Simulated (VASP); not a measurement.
# Ir (Fm-3m) in VASP: notebook, part 2 of 2

VASP 6.6.1. Earlier steps stand in the parts before.

## Step 3: Relaxation of cell and atoms, PBE

The input, INCAR:

```
SYSTEM = Ir
  PREC = Accurate
  ENCUT = 600
  EDIFF = 1E-6
  ISMEAR = 0
  SIGMA = 0.1
  LREAL = .False.
  LASPH = .True.
  NELM = 80
  ALGO = Fast
  ISIF = 3
  LWAVE = .False.
  LCHARG = .False.
  GGA = PE
  IBRION = 2
  NSW = 80
  EDIFFG = -0.015
```

The input, KPOINTS:

```
Automatic mesh
0
Gamma
  8 8 8
  0 0 0
```

The input, POSCAR:

```
Ir
1.0
    0.0000000000      3.8706450149     -3.8706450149
   -3.8706450149      0.0000000000     -3.8706450149
   -3.8706450149      3.8706450149      0.0000000000
Ir
8
Direct
    0.5000000000      0.5000000000      0.0000000000
    0.0000000000      0.5000000000      0.0000000000
    0.5000000000      0.0000000000      0.0000000000
    0.0000000000      0.0000000000      0.0000000000
    0.5000000000      0.5000000000      0.5000000000
    0.0000000000      0.5000000000      0.5000000000
    0.5000000000      0.0000000000      0.5000000000
    0.0000000000      0.0000000000      0.5000000000
```

Potentials or basis: VASP PAW PBE potentials, release 64 (Ir).

Run with:

```console
$ cat potpaw_PBE.64/Ir/POTCAR > POTCAR
$ mpirun -np 1 vasp_std > vasp.out
```

OUTCAR:

```text
SYSTEM = Ir
   PREC = Accurate
   ENCUT = 600
   EDIFF = 1E-6
   ISMEAR = 0
   LREAL = .False.
   LASPH = .True.
   NELM = 80
   ISIF = 3
   GGA = PE
   IBRION = 2
   NSW = 80
   EDIFFG = -0.015

 ion  position               nearest neighbor table
   1  0.500  0.500  0.000-   2 2.74   3 2.74   5 2.74   5 2.74   6 2.74   7 2.74   3 2.74   4 2.74
                             7 2.74   2 2.74   4 2.74   6 2.74
   2  0.000  0.500  0.000-   1 2.74   4 2.74   6 2.74   5 2.74   6 2.74   8 2.74   3 2.74   4 2.74
                             8 2.74   1 2.74   3 2.74   5 2.74
   3  0.500  0.000  0.000-   1 2.74   4 2.74   7 2.74   5 2.74   7 2.74   8 2.74   1 2.74   2 2.74
                             5 2.74   2 2.74   4 2.74   8 2.74
   4  0.000  0.000  0.000-   2 2.74   3 2.74   8 2.74   6 2.74   7 2.74   8 2.74   1 2.74   2 2.74
                             6 2.74   1 2.74   3 2.74   7 2.74
   5  0.500  0.500  0.500-   1 2.74   6 2.74   7 2.74   1 2.74   2 2.74   3 2.74   3 2.74   7 2.74
                             8 2.74   2 2.74   6 2.74   8 2.74
   6  0.000  0.500  0.500-   2 2.74   5 2.74   8 2.74   1 2.74   2 2.74   4 2.74   4 2.74   7 2.74
                             8 2.74   1 2.74   5 2.74   7 2.74
   7  0.500  0.000  0.500-   3 2.74   5 2.74   8 2.74   1 2.74   3 2.74   4 2.74   1 2.74   5 2.74
                             6 2.74   4 2.74   6 2.74   8 2.74
   8  0.000  0.000  0.500-   4 2.74   6 2.74   7 2.74   2 2.74   3 2.74   4 2.74   2 2.74   5 2.74
                             6 2.74   3 2.74   5 2.74   7 2.74
[... 6 lines left out ...]
 A1 = (   0.0000000000,   3.8706450149,  -3.8706450149)
 A2 = (  -3.8706450149,   0.0000000000,  -3.8706450149)
 A3 = (  -3.8706450149,   3.8706450149,   0.0000000000)

Analysis of symmetry for initial positions (statically):
=====================================================================
 Subroutine PRICEL returns following result:

  LATTYP: Found a face centered cubic cell.
 ALAT       =     3.8706450149

  Lattice vectors:

 A1 = (   0.0000000000,   1.9353225075,  -1.9353225075)
 A2 = (  -1.9353225075,   0.0000000000,  -1.9353225075)
 A3 = (  -1.9353225075,   1.9353225075,   0.0000000000)

   8 primitive cells build up your supercell.

 Routine SETGRP: Setting up the symmetry group for a
 face centered cubic supercell.

 Subroutine GETGRP returns: Found 48 space group operations
 (whereof 48 operations were pure point group operations)
 out of a pool of 48 trial point group operations.

The static configuration has the point symmetry O_h .

Analysis of symmetry for dynamics (positions and initial velocities):
=====================================================================
 Subroutine PRICEL returns following result:

  LATTYP: Found a face centered cubic cell.
 ALAT       =     3.8706450149

  Lattice vectors:

 A1 = (   0.0000000000,   1.9353225075,  -1.9353225075)
 A2 = (  -1.9353225075,   0.0000000000,  -1.9353225075)
 A3 = (  -1.9353225075,   1.9353225075,   0.0000000000)

   8 primitive cells build up your supercell.

 Routine SETGRP: Setting up the symmetry group for a
 face centered cubic supercell.

 Subroutine GETGRP returns: Found 48 space group operations
 (whereof 48 operations were pure point group operations)
 out of a pool of 48 trial point group operations.

The dynamic configuration has the point symmetry O_h .

 Subroutine INISYM returns: Found 48 space group operations
 (whereof 48 operations are pure point group operations),
 and found     8 'primitive' translations

----------------------------------------------------------------------------------------

                                     Primitive cell
[... 78 lines left out ...]
   NGXF,Y,Z  is equivalent  to a cutoff of  29.16, 29.16, 29.16 a.u.
 SYSTEM =  Ir
   PREC   = accura    normal or accurate (medium, high low for compatibility)
   ISTART =      0    job   : 0-new  1-cont  2-samecut
   ICHARG =      2    charge: 1-file 2-atom 10-const
   ISPIN  =      1    spin polarized calculation?
   LNONCOLLINEAR =      F non collinear calculations
   LSORBIT =      F    spin-orbit coupling
   LASPH  =      T    aspherical Exc in radial PAW
   ENCUT  =  600.0 eV  44.10 Ry    6.64 a.u.  10.93 10.93 10.93*2*pi/ulx,y,z
   NELM   =     80;   NELMIN=  2; NELMDL= -5     # of ELM steps
   EDIFF  = 0.1E-05   stopping-criterion for ELM
   LREAL  =      F    real-space projection
   EDIFFG = -.1E-01   stopping-criterion for IOM
   NSW    =     80    number of steps for IOM
   IBRION =      2    ionic relax: 0-MD 1-quasi-New 2-CG
   NFREE  =      1    steps in history (QN), initial steepest desc. (CG)
   ISIF   =      3    stress and relaxation
   ISYM   =      2    0-nonsym 1-usesym 2-fastsym
   POTIM  = 0.5000    time-step for ionic-motion
   TEBEG  =    0.0;   TEEND  =   0.0 temperature during run
   PSTRESS=    0.0 pullay stress
   NELECT =      72.0000    total number of electrons
   NUPDOWN=      -1.0000    fix difference up-down
   EMIN   =  10.00;   EMAX   =-10.00  energy-range for DOS
   EFERMI =   0.00;   METHOD = LEGACY
   ISMEAR =     0;   SIGMA  =   0.10  broadening in eV -4-tet -1-fermi 0-gaus
   EFERMI_NEDOS =   21; number of points for ismear=-14 and -15
   IALGO  =     68    algorithm
   IMIX   =      4    mixing-type and parameters
     AMIX     =   0.40;   BMIX     =  1.00
     AMIX_MAG =   1.60;   BMIX_MAG =  1.00
  volume/ion in A,a.u.               =      14.50        97.83
  Fermi-wavevector in a.u.,A,eV,Ry     =   1.396558  2.639112 26.536454  1.950374
  Thomas-Fermi vector in A             =   2.519900
   LORBIT       =      0    0 simple, 1 ext, 2 COOP (PROOUT), +10 PAW based schemes
   GGA     = PE    functional components
   LHFCALC =     F    Hartree Fock is set to
   AEXX    =    0.0000 exact exchange contribution
   IVDW    =     0    specifies the selected vdW correction
   LEPSILON=     F    determine dielectric tensor
   LRPA    =     F    only Hartree local field effects (RPA)
 conjugate gradient relaxation of ions
 non-spin polarized calculation
 RMM-DIIS sequential band-by-band and
 Gauss-broadening in eV      SIGMA  =   0.10
  energy-cutoff  :      600.00
  volume of cell :      115.98
 maximum number of plane-waves:      3895
 NGX is ok and might be reduce to    48
   NGX = 21   NGY = 21   NGZ = 21

--------------------------------------- Ionic step        1  -------------------------------------------

 number of electron      71.9999999 magnetization

 Free energy of the ion-electron system (eV)
  ---------------------------------------------------
  ext. energy  EPLUGINS =         0.00000000
  ---------------------------------------------------
  free energy    TOTEN  =       -70.75530328 eV

  energy without entropy =      -70.70231750  energy(sigma->0) =      -70.72881039

------------------------ aborting loop because EDIFF is reached ----------------------------------------

  FORCE on cell =-STRESS in cart. coord.  units (eV):
  Direction    XX          YY          ZZ          XY          YZ          ZX
  --------------------------------------------------------------------------------------
  -------------------------------------------------------------------------------------
  Total        0.6355989      0.6355989      0.6355989      0.0000000      0.0000000      0.0000000
  in kB        8.7803873      8.7803873      8.7803873      0.0000000      0.0000000      0.0000000
  external PRESSURE =       8.7803873 kB  Pullay stress =       0.0000000 kB
[... 71 lines left out ...]
--------------------------------------- Ionic step        3  -------------------------------------------

 number of electron      72.0000000 magnetization

 Free energy of the ion-electron system (eV)
  ---------------------------------------------------
  ext. energy  EPLUGINS =         0.00000000
  ---------------------------------------------------
  free energy    TOTEN  =       -70.75602831 eV

  energy without entropy =      -70.70288612  energy(sigma->0) =      -70.72945721

 E-fermi :   9.9415     XC(G=0): -13.8271

 val. band max:        9.9300351382   @ k =  -0.3750   0.5000   0.1250
 cond. band min:       9.9438111128   @ k =  -0.2500   0.1250   0.0000
 fundamental gap:      0.0137759746
 Fermi energy:         9.9415276405

 k-point     1 :       0.0000    0.0000    0.0000
  band No.  band energies     occupation
      1      -0.8865      2.00000
      2       2.1282      2.00000
      3       2.1282      2.00000
      4       2.1282      2.00000
      5       2.1282      2.00000
      6       2.3414      2.00000
[... 1093 lines left out ...]
     42      10.4489      0.00000
     43      11.5550      0.00000

 [... further k-points ...]

------------------------ aborting loop because EDIFF is reached ----------------------------------------

  FORCE on cell =-STRESS in cart. coord.  units (eV):
  Direction    XX          YY          ZZ          XY          YZ          ZX
  --------------------------------------------------------------------------------------
  -------------------------------------------------------------------------------------
  Total       -0.0006369     -0.0006369     -0.0006369      0.0000000      0.0000000     -0.0000000
  in kB       -0.0087777     -0.0087777     -0.0087777      0.0000000      0.0000000     -0.0000000
  external PRESSURE =      -0.0087777 kB  Pullay stress =       0.0000000 kB
[... 23 lines left out ...]
  FREE ENERGIE OF THE ION-ELECTRON SYSTEM (eV)
  ---------------------------------------------------
  free  energy   TOTEN  =       -70.7560283074 eV

  energy  without entropy=      -70.7028861167  energy(sigma->0) =      -70.72945721

 reached required accuracy - stopping structural energy minimisation
```

Run time: 19 min. Hardware: 1 thread of Intel Xeon 8259CL, shared host; peak memory 0.4 GiB.

Results:

| Item | Value |
| --- | --- |
| Free energy | -70.7560 eV |
| Relaxed volume | 14.53 Å³/atom |
| Relaxed cell | a = 5.478 Å, b = 5.478 Å, c = 5.478 Å, α = 60.00°, β = 60.00°, γ = 60.00° |
| Space group after relaxing (to 0.1 Å) | Fm-3m (No. 225) |
| Energy gained by relaxing | 0.1 meV/atom |
| Ionic steps | 3 |
| Pressure after relaxing | 0.0 GPa |
| Band gap on the k mesh | zero (bands 36 and 37 overlap by 2.16 eV) |

Step by step:
| step | energy change (eV) | largest force (eV/Å) | pressure (GPa) | volume (Å³) |
| --- | --- | --- | --- | --- |
| 1 | 0.0000 | 0.0000 | 0.88 | 115.98 |
| 2 | 0.0096 | 0.0000 | -3.07 | 117.32 |
| 3 | -0.0007 | 0.0000 | 0.00 | 116.26 |

Final structure:
```
Ir
1.0
     0.00000    3.87376   -3.87376
    -3.87376    0.00000   -3.87376
    -3.87376    3.87376    0.00000
Ir
8
Direct
  0.50000 0.50000 0.00000
  0.00000 0.50000 0.00000
  0.50000 0.00000 0.00000
  0.00000 0.00000 0.00000
  0.50000 0.50000 0.50000
  0.00000 0.50000 0.50000
  0.50000 0.00000 0.50000
  0.00000 0.00000 0.50000
```

Caveat: spin-orbit coupling is left out, which moves the levels of the heavy elements.
